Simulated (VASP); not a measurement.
Wanted: the native input for a VASP 6.6.1 run.

* Task: single point
* Functional: PBE
* Potentials or basis: VASP PAW PBE potentials, release 64 (Ba_sv, Er_3), 4f in core
* Cutoff: 500 eV
* k mesh: 6 × 6 × 6
* Occupations: gaussian, width 0.2 eV
* Spin: no spin polarisation
* Dipole correction: no
* Further INCAR settings: ALGO = Normal; EDIFF = 1e-06; NBANDS = 32

The structure of Ba4Er lies in POSCAR:

```
Ba4Er
1.0
    0.0000000000      0.0000000000      4.4523121188
   -5.6508231002      5.6508231002      2.2261560594
   -5.6508231002     -5.6508231002      2.2261560594
Ba Er
4 1
Direct
    0.7288646509      0.2711353491      0.2711353491
    0.2711353491      0.7288646509      0.7288646509
    1.0000000000      0.7288646509      0.2711353491
    0.0000000000      0.2711353491      0.7288646509
    0.5000000000      0.0000000000      0.0000000000
```

One way to write it, as run:

INCAR

```
SYSTEM = Ba4Er
  PREC = Accurate
  ENCUT = 500
  EDIFF = 1E-6
  ISMEAR = 0
  SIGMA = 0.2
  LREAL = .False.
  LASPH = .True.
  NELM = 200
  ALGO = Normal
  ISIF = 2
  LWAVE = .False.
  LCHARG = .False.
  GGA = PE
  NBANDS = 32
  GGA_COMPAT = .False.
  LMAXMIX = 6
```

KPOINTS

```
Automatic mesh
0
Gamma
  6 6 6
  0 0 0
```

Potentials or basis: VASP PAW PBE potentials, release 64 (Ba_sv, Er_3), 4f in core.

Run with:

```bash
$ cat potpaw_PBE.64/Ba_sv/POTCAR potpaw_PBE.64/Er_3/POTCAR > POTCAR
$ mpirun -np 1 vasp_std > vasp.out
```

It gave:

```
Pressure               : 0.2 GPa
Largest force          : 0.031 eV/Å
Band gap on the k mesh : zero (an odd number of electrons rules out a gap without spin polarisation)
```

Caveat: spin-orbit coupling is left out, which moves the levels of the heavy elements; the 4f electrons are frozen in the core, so they carry no moment and show no levels.

It took 5.5 min on 1 thread of Intel(R) Xeon(R) Platinum 8259CL CPU @ 2.50GHz (Skylake/Cascade Lake), with other jobs on the host, peak memory 0.5 GiB.
